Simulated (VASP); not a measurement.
Here is a VASP 6.6.1 calculation.

Contents of INCAR:

```
SYSTEM = HgC4F6
ALGO     = Normal         ! electronic algorithm
EDIFF    = 1E-6           ! SCF threshold, eV
ENCUT    = 700            ! plane-wave cutoff, eV
GGA      = PE             ! functional
GGA_COMPAT= .FALSE.      
ISIF     = 2              ! what is computed and relaxed
ISMEAR   = 0              ! smearing method
LASPH    = .TRUE.         ! aspherical terms in the spheres
LCHARG   = .FALSE.        ! write CHGCAR
LREAL    = .FALSE.        ! projectors in reciprocal space
LWAVE    = .FALSE.        ! write WAVECAR
NBANDS   = 50             ! bands
NELM     = 120            ! most SCF steps
PREC     = Accurate       ! precision mode
SIGMA    = 0.1            ! smearing width, eV
```

File KPOINTS:

```
k-points
0
G
  4 4 4
  0 0 0
```

The input POSCAR:

```
HgC4F6
1.0
    5.3776933886     -0.0598174400     -0.0300476638
   -1.9015081538      5.9275715083      0.0976595846
   -2.3009417039     -2.4054945856      6.1102021127
Hg C F
1 4 6
Direct
    0.0000000000      0.0000000000      0.0000000000
    0.2041062012      0.1329042141      0.8182727469
    0.7958937988      0.8670957859      0.1817272531
    0.1847358027      0.3113251347      0.7446171742
    0.8152641973      0.6886748653      0.2553828258
    0.3739267663      0.0294324433      0.7653841000
    0.6260732337      0.9705675567      0.2346159000
    0.3157214879      0.3950396922      0.6273290175
    0.6842785121      0.6049603078      0.3726709825
    0.0258681195      0.4276800879      0.7802333097
    0.9741318805      0.5723199121      0.2197666903
```

Potentials or basis: VASP PAW PBE potentials, release 64 (Hg_sv_GW, C, F).

The run is started by

```console
$ cat potpaw_PBE.64/Hg_sv_GW/POTCAR potpaw_PBE.64/C/POTCAR potpaw_PBE.64/F/POTCAR > POTCAR
$ mpirun -np 1 vasp_std > vasp.out
```

**Question.** What does it give for the pressure?

**Answer.** 0.6 GPa.

**Question.** Estimate the band gap on the k mesh.

**Answer.** 3.57 eV (least direct gap 3.82 eV).

**Question.** What does it give for the largest force?

**Answer.** 0.442 eV/Å.

Forces in eV/Å, atoms in the order of the input:
```
Hg   0.000  0.000  0.000
C   -0.291  0.102  0.085
C    0.291 -0.102 -0.085
C    0.095 -0.417  0.114
C   -0.095  0.417 -0.114
F    0.311 -0.122 -0.078
F   -0.311  0.122  0.078
F    0.260  0.246 -0.216
F   -0.260 -0.246  0.216
F   -0.366  0.198  0.086
F    0.366 -0.198 -0.086
```

Caveat: spin-orbit coupling is left out, which moves the levels of the heavy elements. A k mesh can miss the band edges.

Timing: the PBE single point behind this (11 atoms in its input) took 6.7 min of wall time on one MPI rank of Intel Xeon 6975P-C (Granite Rapids). The host was shared with other jobs.
